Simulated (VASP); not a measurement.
**Sc4Zn: single point with PBE**

Crystal: Sc4Zn.

```
Sc Zn
1.0
    -3.17578    3.17578    3.17578
     3.17578   -3.17578    3.17578
     3.17578    3.17578   -3.17578
Sc Zn
4 1
Direct
  0.00000 0.00000 0.50000
  0.00000 0.50000 0.00000
  0.50000 0.00000 0.00000
  0.50000 0.50000 0.50000
  0.00000 0.00000 0.00000
```

```
Program                : VASP 6.6.1
Task                   : single point
Functional             : PBE
Potentials or basis    : VASP PAW PBE potentials, release 64 (Sc_sv, Zn)
Cutoff                 : 520 eV
k mesh                 : 8 × 8 × 8
Occupations            : gaussian, width 0.1 eV
Spin                   : collinear spin
Starting moments       : [0.32, 0.32, 0.32, 0.32, 0.0] μB
Dipole correction      : no
Further INCAR settings : ALGO = Normal; EDIFF = 1e-06; NBANDS = 40
```

- Pressure: 0.1 GPa
- Band gap on the k mesh: zero (filled and empty bands overlap)
- Net moment: 1.97 μB per cell
- Site moments: Sc +0.33; Zn +0.02 μB
- Valence electrons inside the program's atomic spheres: Sc 9.37; Zn 10.99

Levels at points of the mesh, in eV from the Fermi level:
Spin up:
```tsv
k point	band 27	band 28	band 29	band 30	band 31	band 32
(0.00, 0.00, 0.00)	-0.42	-0.03	-0.03	-0.03	0.81	0.81
(0.50, 0.00, 0.00)	-0.38	-0.05	0.07	0.13	0.15	0.51
(0.50, 0.50, 0.50)	-0.68	-0.60	-0.60	-0.60	-0.02	-0.02
```
Spin down:
| k point | band 25 | band 26 | band 27 | band 28 | band 29 | band 30 |
| --- | --- | --- | --- | --- | --- | --- |
| (0.00, 0.00, 0.00) | -1.01 | 0.10 | 0.10 | 0.49 | 0.49 | 0.49 |
| (0.50, 0.00, 0.00) | -1.03 | -0.95 | -0.09 | 0.36 | 0.52 | 0.58 |
| (0.50, 0.50, 0.50) | -2.34 | -0.40 | -0.40 | -0.31 | -0.31 | -0.31 |

It took 14 min on 1 thread of Intel Xeon 8481C, with other jobs on the host, peak memory 0.44 GiB.
